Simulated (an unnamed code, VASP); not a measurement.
**Two plane-wave programs on SiO2**

The input INCAR:

```
PREC     = Accurate       # precision mode
ENCUT    = 600            # plane-wave cutoff, eV
EDIFF    = 1E-6           # SCF threshold, eV
ISMEAR   = -1             # smearing method
SIGMA    = 0.02           # smearing width, eV
LREAL    = F              # projectors in reciprocal space
LASPH    = T              # aspherical terms in the spheres
NELM     = 80             # most SCF steps
ALGO     = Normal         # electronic algorithm
ISIF     = 3              # what is computed and relaxed
LWAVE    = F              # write WAVECAR
LCHARG   = F              # write CHGCAR
GGA      = PS             # functional
IBRION   = 2              # ionic algorithm
NSW      = 80             # ionic steps
EDIFFG   = -0.01          # ionic threshold
```

KPOINTS

```
regular mesh
0
Gamma
  6 6 8
```

File POSCAR:

```
SiO2
1.0
    4.1773000000      0.0000000000      0.0000000000
    0.0000000000      4.1773000000      0.0000000000
    0.0000000000      0.0000000000      2.6652000000
Si O
2 4
Direct
    0.0000000000      0.0000000000      0.0000000000
    0.5000000000      0.5000000000      0.5000000000
    0.3059000000      0.3059000000      0.0000000000
    0.1941000000      0.8059000000      0.5000000000
    0.6941000000      0.6941000000      0.0000000000
    0.8059000000      0.1941000000      0.5000000000
```

Input for the unnamed code:

```yaml
crystal:
  lattice:
    a: 4.1773
    b: 4.1773
    c: 2.6652
    alpha: 90.0
    beta: 90.0
    gamma: 90.0
  space_group: 136
  setting:
    hermann_mauguin: P42/mnm
  atoms:
    - { symbol: Si, position: [0.0, 0.0, 0.0] }
    - { symbol: O, position: [0.3059, 0.3059, 0.0] }
kpoints:
  mp_grid:
    grid: [6, 6, 8]
hamiltonian:
  xc: pbesol
  dispersion: none
scf:
  occupations:
    method: fermi_dirac
    width: 0.02
relax:
  cell: {}
```

Alike in both runs: task relaxation of cell and atoms; functional PBEsol; k mesh 6 × 6 × 8; occupations fermi-dirac, width 0.02 eV; no spin polarisation.

|  | VASP | unnamed code |
| --- | --- | --- |
| version | VASP 6.6.1 | unnamed code |
| potentials or method | VASP PAW PBE potentials, release 64 (Si, O), cutoff 600 eV | plane waves, PAW |
| valence electrons in the cell | 32 | 32 |

```tsv
	VASP	unnamed code	unnamed code less VASP
relaxed volume (Å³/atom)	7.86	7.85	-0.003
relaxed length of the cell vector where the two differ most in proportion (Å)	2.683	2.678	-0.0042
```

VASP's potentials were made for PBE, not for PBEsol.

Cost of the runs:

- unnamed code: 22 s of wall time on 1 thread of an Intel Xeon at 2.3 GHz.

Each time is that of a single run on a host shared with other jobs, which can slow it. The unnamed code's time covers its whole relaxation, of 8 steps. The unnamed code was a development build.
